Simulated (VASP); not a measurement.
A run of VASP 6.6.1:

INCAR

```
PREC     = Accurate       # precision mode
ENCUT    = 600            # plane-wave cutoff, eV
EDIFF    = 1E-6           # SCF threshold, eV
ISMEAR   = 0              # smearing method
SIGMA    = 0.05           # smearing width, eV
LREAL    = False          # projectors in reciprocal space
LASPH    = True           # aspherical terms in the spheres
NELM     = 120            # most SCF steps
ALGO     = Normal         # electronic algorithm
ISIF     = 2              # what is computed and relaxed
LWAVE    = False          # write WAVECAR
LCHARG   = False          # write CHGCAR
NBANDS   = 21             # bands
GGA_COMPAT= False
```

KPOINTS

```
Automatic mesh
0
Gamma
  9 9 6
```

The input POSCAR:

```
AlGaN2
1.0
    3.2396411234      0.0000000000      0.0000000000
   -1.6198205617      2.8056115121      0.0000000000
    0.0000000000      0.0000000000      4.9439869181
Al Ga N
1 1 2
Direct
    0.0000000000      0.0000000000      0.9992637700
    0.6666666667      0.3333333333      0.4971742100
    0.6666666667      0.3333333333      0.1118036400
    0.0000000000      0.0000000000      0.6281583900
```

Potentials or basis: VASP PAW LDA potentials, release 64 (Al, Ga_d, N).

Run with:

```console
$ cat potpaw_LDA.64/Al/POTCAR potpaw_LDA.64/Ga_d/POTCAR potpaw_LDA.64/N/POTCAR > POTCAR
$ mpirun -np 1 vasp_std > vasp.out
```

Hardware: 1 thread of Intel(R) Xeon(R) Processor (Emerald Rapids), on a shared host.

**Question.** Estimate the wall time of this run.

**Answer.** It took 51 s on 1 thread of Intel(R) Xeon(R) Processor (Emerald Rapids), with other jobs on the host, peak memory 0.21 GiB. Counts: scf iterations 13, k points 62.
